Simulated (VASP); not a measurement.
A run of VASP 6.6.1 is set up as follows.

The input POSCAR:

```
I
1.0
    0.0000000000      2.3656004428      3.9098401324
    2.1922454667      0.0000000000      3.9098401324
    2.1922454667      2.3656004428      0.0000000000
I
1
Direct
    0.0000000000      0.0000000000      0.0000000000
```

INCAR.step1

```
PREC = Accurate
ENCUT = 550
ISMEAR = -1
SIGMA = 0.05
LREAL = F
LASPH = T
NELM = 120
GGA = PE
ALGO = Normal
EDIFF = 1E-5
LWAVE = T
LCHARG = F
GGA_COMPAT = F
IBRION = 2
ISIF = 3
EDIFFG = -0.005
NELMIN = 4
NSW = 100
```

INCAR.step2

```
PREC = Accurate
ENCUT = 550
EDIFF = 1E-7
ISMEAR = -1
SIGMA = 0.05
LREAL = F
LASPH = T
NELM = 120
ALGO = Normal
ISIF = 3
LWAVE = F
LCHARG = F
METAGGA = R2SCAN
LMIXTAU = T
IBRION = 2
NSW = 60
EDIFFG = -0.01
ISTART = 1
GGA_COMPAT = F
NELMIN = 4
```

KPOINTS

```
Automatic mesh
0
Gamma
  9 9 9
```

Potentials or basis: VASP PAW PBE potentials, release 64 (I).

Launch:

```bash
$ cat potpaw_PBE.64/I/POTCAR > POTCAR
$ cp INCAR.step1 INCAR
$ mpirun -np 1 vasp_std > vasp.out
$ cp INCAR.step2 INCAR
$ mpirun -np 1 vasp_std > vasp.out
```

Task: What does it give for the relaxed cell?

Result: a = 4.570 Å, b = 4.482 Å, c = 3.223 Å, α = 70.60°, β = 67.69°, γ = 41.70°.

Task: What does it give for the relaxed volume?

Result: 40.50 Å³/atom.

Task: Predict the band gap on the k mesh.

Result: Zero (an odd number of electrons rules out a gap without spin polarisation).

Final structure:
```cif
data_structure
_symmetry_space_group_name_H-M 'P 1'
_symmetry_Int_Tables_number 1
_cell_length_a 4.5696
_cell_length_b 4.4821
_cell_length_c 3.2228
_cell_angle_alpha 70.604
_cell_angle_beta 67.695
_cell_angle_gamma 41.702
_cell_volume 40.50
loop_
_atom_site_label
_atom_site_type_symbol
_atom_site_fract_x
_atom_site_fract_y
_atom_site_fract_z
_atom_site_occupancy
I1 I 0.00000 0.00000 0.00000 1
```

Caveat: the PAW data sets were made with another functional, which shifts forces and pressure a little; spin-orbit coupling is left out, which moves the levels of the heavy elements; an odd number of electrons without spin polarisation forces a metal; a magnetic or distorted state may lie lower.

Time and hardware: a run of the r2SCAN cell relaxation behind this took 13 min of wall time on one MPI rank of Intel Xeon Platinum 8259CL (Skylake/Cascade Lake). The host was shared with other jobs.
